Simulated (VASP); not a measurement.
# CaO (Fm-3m) in VASP: notebook, part 2 of 2

VASP 6.6.1. Earlier steps stand in the parts before.

**4. Dielectric tensor, LDA**

Contents of INCAR:

```
ALGO = Normal
EDIFF = 1E-8
ENCUT = 520
GGA = CA
ISIF = 2
ISMEAR = 0
LASPH = T
LCHARG = F
LEPSILON = T
LREAL = F
LWAVE = F
NELM = 80
PREC = Accurate
SIGMA = 0.01
```

Contents of KPOINTS:

```
k-points
0
Gamma
  10 10 10
```

Contents of POSCAR:

```
CaO
1.0
    0.0000000000      2.4035556960      2.4035556960
    2.4035556960      0.0000000000      2.4035556960
    2.4035556960      2.4035556960      0.0000000000
Ca O
1 1
Direct
    0.0000000000      0.0000000000      0.0000000000
    0.5000000000      0.5000000000      0.5000000000
```

Potentials or basis: VASP PAW LDA potentials, release 64 (Ca_sv, O).

Started as:

```sh
$ cat potpaw_LDA.64/Ca_sv/POTCAR potpaw_LDA.64/O/POTCAR > POTCAR
$ mpirun -np 1 vasp_std > vasp.out
```

OUTCAR:

```text
EDIFF = 1E-8
   ENCUT = 520
   GGA = CA
   ISIF = 2
   ISMEAR = 0
   LASPH = T
   LEPSILON = T
   LREAL = F
   NELM = 80
   PREC = Accurate

 ion  position               nearest neighbor table
   1  0.000  0.000  0.000-   2 2.40   2 2.40   2 2.40   2 2.40   2 2.40   2 2.40
   2  0.500  0.500  0.500-   1 2.40   1 2.40   1 2.40   1 2.40   1 2.40   1 2.40

  LATTYP: Found a face centered cubic cell.
 ALAT       =     4.8071113920

  Lattice vectors:

 A1 = (   0.0000000000,   2.4035556960,   2.4035556960)
 A2 = (   2.4035556960,   0.0000000000,   2.4035556960)
 A3 = (   2.4035556960,   2.4035556960,   0.0000000000)

Analysis of symmetry for initial positions (statically):
=====================================================================
 Subroutine PRICEL returns:
 Original cell was already a primitive cell.

 Routine SETGRP: Setting up the symmetry group for a
 face centered cubic supercell.

 Subroutine GETGRP returns: Found 48 space group operations
[... 580 lines left out ...]

 Free energy of the ion-electron system (eV)
  ---------------------------------------------------
  ---------------------------------------------------
  free energy    TOTEN  =        -0.23264283 eV

  energy without entropy =       -0.23264283

------------------------ aborting loop because EDIFF is reached ----------------------------------------

 PIEZOELECTRIC TENSOR FIELD DIRECTION 3  (e Angst)
 -----------------------------------------------------------------------------
    -0.00007  0.00000 -0.00000           ( -0.00001  0.00000 -0.00000)
     0.00000 -0.00007  0.00000           (  0.00000 -0.00001  0.00000)
    -0.00000 -0.00000 -0.00048           ( -0.00000  0.00000 -0.00000)

 PIEZOELECTRIC TENSOR FIELD DIRECTION 3  (C/m^2)
 -----------------------------------------------------------------------------
    -0.00004  0.00000 -0.00000
     0.00000 -0.00004  0.00000
    -0.00000 -0.00000 -0.00027

 MACROSCOPIC STATIC DIELECTRIC TENSOR (including local field effects in DFT)
 ------------------------------------------------------
           3.848239     0.000000    -0.000000
           0.000000     3.848239     0.000000
          -0.000000     0.000000     3.848239
 ------------------------------------------------------

 PIEZOELECTRIC TENSOR (including local field effects)  for field in x, y, z        (e  Angst)
          XX          YY          ZZ          XY          YZ          ZX
  --------------------------------------------------------------------------------
  x     0.00000     0.00000     0.00000     0.00000     0.00000     0.00000
  y     0.00000     0.00000     0.00000     0.00000     0.00000     0.00000
  z     0.00000     0.00000     0.00000     0.00000     0.00000     0.00000

 PIEZOELECTRIC TENSOR (including local field effects)  for field in x, y, z        (C/m^2)
          XX          YY          ZZ          XY          YZ          ZX
  --------------------------------------------------------------------------------
  x     0.00000     0.00000     0.00000     0.00000     0.00000     0.00000
  y     0.00000     0.00000     0.00000     0.00000     0.00000     0.00000
  z     0.00000     0.00000     0.00000     0.00000     0.00000     0.00000

 BORN EFFECTIVE CHARGES (including local field effects) (in |e|, cummulative output)
 ---------------------------------------------------------------------------------
 ion    1
    1     2.35402     0.00000     0.00000
    2     0.00000     2.35402     0.00000
    3     0.00000     0.00000     2.35402
 ion    2
    1    -2.35402     0.00000     0.00000
    2     0.00000    -2.35402     0.00000
    3     0.00000     0.00000    -2.35402
```

OSZICAR:

```text
N       E                     dE             d eps       ncg     rms          rms(c)
DAV:   1     0.130414563467E+03    0.13041E+03   -0.85487E+03  1128   0.136E+03
DAV:   2    -0.964574079752E+01   -0.14006E+03   -0.13164E+03  1328   0.340E+02
DAV:   3    -0.156891857294E+02   -0.60434E+01   -0.59953E+01  1400   0.737E+01
DAV:   4    -0.158909682571E+02   -0.20178E+00   -0.20144E+00  1660   0.118E+01
[... 12 lines left out ...]
RMM:  16    -0.232642982829E+00   -0.94238E-06   -0.26866E-07  4741   0.272E-04    0.120E-04
RMM:  17    -0.232642969494E+00    0.13335E-07   -0.16989E-07  3849   0.104E-04    0.749E-05
RMM:  18    -0.232642849805E+00    0.11969E-06   -0.63493E-08  3580   0.903E-05    0.348E-05
RMM:  19    -0.232642825568E+00    0.24237E-07   -0.45015E-08  2441   0.601E-05    0.257E-05
RMM:  20    -0.232642828720E+00   -0.31524E-08   -0.72878E-09  2729   0.716E-05    0.177E-06
```

stdout:

```text
POSCAR found type information on POSCAR CaO
 POSCAR found :  2 types and       2 ions
 scaLAPACK will be used
 LDA part: xc-table for (Slater(with rela. corr.)+CA(PZ))
 , standard interpolation
 POSCAR, INCAR and KPOINTS ok, starting setup
 FFT: planning ... GRIDC
 FFT: planning ... GRID_SOFT
 FFT: planning ... GRID
 WAVECAR not read
 entering main loop
 Linear response reoptimize wavefunctions to high precision
 Linear response G [H, r] |phi>, progress :
  Direction:   1
 Linear response G [H, r] |phi>, progress :
  Direction:   2
 Linear response G [H, r] |phi>, progress :
  Direction:   3
 Linear response to external field (no local field effect), progress :
  Direction:   1
 dielectric tensor                  component  1 :     4.909     0.541     0.172
 Linear response to external field (no local field effect), progress :
  Direction:   2
 dielectric tensor                  component  2 :     0.541     3.872    -0.211
 Linear response to external field (no local field effect), progress :
  Direction:   3
 dielectric tensor                  component  3 :     0.172    -0.211     3.363
 Linear response to external field, progress :
  Direction:   1
 dielectric tensor                  component  1 :     3.848     0.315     0.117
 Linear response to external field, progress :
  Direction:   2
 dielectric tensor                  component  2 :     0.256     3.848     0.004
 Linear response to external field, progress :
  Direction:   3
 dielectric tensor                  component  3 :     0.040     0.200     3.848
 Born effective charges drift removed
```

It took 3.4 min on 1 thread of Intel Xeon 6975P-C (Granite Rapids), shared host; peak memory 0.23 GiB.

What came out:

```
Band gap on the k mesh                  : 3.46 eV (least direct gap 3.84 eV)
Electronic dielectric tensor (diagonal) : 3.85
Born charges (mean of the diagonal)     : Ca +2.35; O -2.35 e
```

Levels at points of the mesh, in eV from the valence-band top:
```csv
k point,band 5,band 6,band 7,band 8,band 9,band 10,band 11,band 12
"(0.00, 0.00, 0.00)",-15.21,0.00,0.00,0.00,4.56,6.11,6.11,6.11
"(0.50, 0.00, 0.00)",-13.95,-2.71,-1.23,-1.23,6.95,8.30,8.30,8.31
"(0.50, 0.50, 0.00)",-14.96,-1.31,-0.38,-0.38,3.46,8.01,8.87,9.54
```

Electronic dielectric tensor:
```
3.85 0.00 0.00
0.00 3.85 0.00
0.00 0.00 3.85
```

Born effective charge tensors (e):
atom 1, Ca
```
2.35 0.00 0.00
0.00 2.35 0.00
0.00 0.00 2.35
```
atom 2, O
```
-2.35  0.00  0.00
 0.00 -2.35  0.00
 0.00  0.00 -2.35
```

**5. Elastic constants, LDA**

Contents of INCAR:

```
ALGO = Normal
EDIFF = 1E-8
ENCUT = 600
GGA = CA
IBRION = 6
ISIF = 3
ISMEAR = 0
LASPH = T
LCHARG = F
LREAL = F
LWAVE = F
NELM = 80
NFREE = 2
NSW = 1
POTIM = 0.015
PREC = Accurate
SIGMA = 0.01
```

Contents of KPOINTS:

```
k-points
0
Gamma
  7 7 7
```

POSCAR is that of step 4.

Started as:

```sh
$ cat potpaw_LDA.64/Ca_sv/POTCAR potpaw_LDA.64/O/POTCAR > POTCAR
$ mpirun -np 1 vasp_std > vasp.out
```

Run time: 2.3 min. Hardware: 1 thread of Intel Xeon 6975P-C (Granite Rapids), shared host; peak memory 0.22 GiB.

Results (log left out):

```
Elastic constants C11, C12, C44                         : 195, 51, 78 GPa
Voigt bulk modulus                                      : 99 GPa
Highest phonon frequency at Γ, LO-TO splitting left out : 252 cm⁻¹
```

Phonon frequencies in cm⁻¹ (negative: imaginary):
```
              q point        frequencies
(0.000, 0.000, 0.000)  0 0 0 252 252 252
```

Elastic tensor in Voigt notation (GPa, in the Cartesian axes of the cell as first typed):
```
195  51  51   0   0   0
 51 195  51   0   0   0
 51  51 195   0   0   0
  0   0   0  78   0   0
  0   0   0   0  78   0
  0   0   0   0   0  78
```

Clamped-ion elastic tensor (GPa):
```
195  51  51   0   0   0
 51 195  51   0   0   0
 51  51 195   0   0   0
  0   0   0  78   0   0
  0   0   0   0  78   0
  0   0   0   0   0  78
```

Note on the elastic constants: the cell is under a tension of 6.4 GPa (a pressure of −6.4 GPa), the mean of the first three numbers on the first "in kB" line of OUTCAR. By convention, VASP's IBRION = 6 tables give the curvature of the energy in logarithmic strain, while the moduli and stability follow from the slopes of stress against strain. In a stressed cell the two differ by the pressure in the nine constants of the upper-left block (C11, C12, …, C33). So 6.4 GPa was taken from those nine, and the others, such as C44, are unchanged. That makes C11 195 GPa in place of 202, and the Voigt bulk modulus 99 GPa in place of 106.

Caveat: the cell is under stress, which shifts elastic constants.
